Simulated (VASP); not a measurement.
Input of a VASP 6.6.1 run:

File INCAR:

```
PREC     = Accurate       # precision mode
ENCUT    = 500            # plane-wave cutoff, eV
EDIFF    = 1E-6           # SCF threshold, eV
ISMEAR   = -1             # smearing method
SIGMA    = 0.1            # smearing width, eV
LREAL    = False          # projectors in reciprocal space
LASPH    = True           # aspherical terms in the spheres
NELM     = 200            # most SCF steps
ALGO     = Normal         # electronic algorithm
ISIF     = 2              # what is computed and relaxed
LWAVE    = False          # write WAVECAR
LCHARG   = False          # write CHGCAR
ISPIN    = 2              # spin polarisation
MAGMOM   = 0.25 0 0 0     # initial moments
LORBIT   = 11             # projections on sites
LMAXMIX  = 4              # l up to which the mixer works
LDAU     = True           # DFT+U
LDAUTYPE = 2            
LDAUL    = 2 -1           # shell
LDAUU    = 2.5 0          # U, eV
LDAUJ    = 0 0          
LDAUPRINT= 1            
GGA      = PE             # functional
NBANDS   = 34             # bands
GGA_COMPAT= False
```

KPOINTS

```
Automatic mesh
0
Gamma
  1 1 1
```

File POSCAR:

```
Ca3W
1.0
    5.0925550000      0.0000000000      0.0000000000
    0.0000000000      5.0925550000      0.0000000000
    0.0000000000      0.0000000000      5.0110500000
W Ca
1 3
Direct
    0.0000000000      0.0000000000      0.0000000000
    0.5000000000      0.5000000000      0.0000000000
    0.5000000000      0.0000000000      0.5000000000
    0.0000000000      0.5000000000      0.5000000000
```

Potentials or basis: VASP PAW PBE potentials, release 64 (W_sv, Ca_sv).

Launch:

```console
$ cat potpaw_PBE.64/W_sv/POTCAR potpaw_PBE.64/Ca_sv/POTCAR > POTCAR
$ mpirun -np 1 vasp_gam > vasp.out
```

Task: Estimate the net moment.

Result: 2.00 μB per cell.

Task: Predict the site moments.

Result: W +1.58; Ca -0.04, +0.00 (each value once) μB.

Task: Estimate the pressure.

Result: -16.1 GPa.

Stress tensor (GPa, compression positive):
```
-15.30   0.00   0.00
  0.00 -15.30   0.00
  0.00   0.00 -17.68
```

Caveat: the k points lie up to 1.25 Å⁻¹ apart, too coarse for converged energies, forces and pressures; the U is typed as a test and isn't derived for this compound.

The PBE+U single point behind this (4 atoms in its input) took 57 s on one MPI rank of Intel Xeon (Emerald Rapids). The host was shared, so the time is rough.
